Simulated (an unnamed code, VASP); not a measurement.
## Os: VASP beside the unnamed code

INCAR

```
SYSTEM = Os
PREC = Accurate ; ENCUT = 520
EDIFF = 1E-8 ; ISMEAR = -1
SIGMA = 0.05 ; LREAL = .False.
LASPH = .True. ; NELM = 80
ALGO = Normal ; ISIF = 2
LWAVE = .False. ; LCHARG = .False.
GGA = PE ; LEFG = .True.
NBANDS = 15
```

The input KPOINTS:

```
regular mesh
0
Gamma
  15 15 9
  0 0 0
```

Contents of POSCAR:

```
Os
1.0
    2.7566968678      0.0000000000      0.0000000000
   -1.3783484340      2.3873695181      0.0000000000
    0.0000000000      0.0000000000      4.3554016190
Os
2
Direct
    0.3333333333      0.6666666667      0.2500000000
    0.6666666667      0.3333333333      0.7500000000
```

Input for the unnamed code:

```yaml
crystal:
  lattice:
    - [2.7566968678, 0.0, 0.0]
    - [-1.378348434, 2.3873695181, 0.0]
    - [0.0, 0.0, 4.355401619]
  atoms:
    - { symbol: Os, position: [0.3333333333, 0.6666666667, 0.25] }
    - { symbol: Os, position: [0.6666666667, 0.3333333333, 0.75] }
kpoints:
  mp_grid: { grid: [15, 15, 9] }
scf:
  occupations: { method: fermi_dirac, width: 0.05 }
hamiltonian:
  xc: pbe
  pseudopotentials: { kind: paw }
output:
  forces: true
  stress: true
  eigenvalues: true
  efg: { contact_densities: true }
  write_density: true
  write_potential: true
  elf: true
  volumetric_format: npy
```

Change from the starting cell: volume scaled by 1.025, PAW files.

Alike in both runs: task electric field gradients; functional PBE; k mesh 15 × 15 × 9; occupations fermi-dirac, width 0.05 eV; no spin polarisation.

|  | VASP | unnamed code |
| --- | --- | --- |
| version | VASP 6.6.1 | unnamed code |
| potentials or method | VASP PAW PBE potentials, release 64 (Os) | PAW with the unnamed code's default frozen-core files, scalar-relativistic |
| plane-wave cutoff (eV) | 520 | 420 |
| valence electrons in the cell | 16 | 32 |

VASP gave:

| Quantity | Value |
| --- | --- |
| pressure (GPa) | -1.8 |
| traceless stress, the component that is largest in VASP (GPa) | 0.05 |
| size of Vzz on the site where it differs most (V/Å²) | 75.7 |

Task: Which values does the unnamed code return?

Result: Pressure (GPa): -1.6; traceless stress, the component that is largest in VASP (GPa): 0.13; size of Vzz on the site where it differs most (V/Å²): 57.3.

VASP's potentials hold 16 valence electrons a cell and the unnamed code's 32, so a difference there can come from the potentials and not from the codes.

Neither program's run includes spin-orbit coupling.

Run times:

|  | VASP | unnamed code |
| --- | --- | --- |
| wall time | not given | 4.8 s |
| run on | 1 core | 1 thread |
| processor | Intel Xeon Platinum 8259CL (Skylake/Cascade Lake) | Arm Neoverse V2 |
| launch command | `mpirun -np 1 vasp_std > vasp.out` | `dft run input.yaml --threads 1 --pin off --max-ram 3072MiB --backend cpu --events-out ev --progress --plain --runs-dir out` |

Each run was timed once on a shared host, so it is rough. A run may also have computed things that aren't shown. The unnamed code was a development build. These times show the scale of the cost.
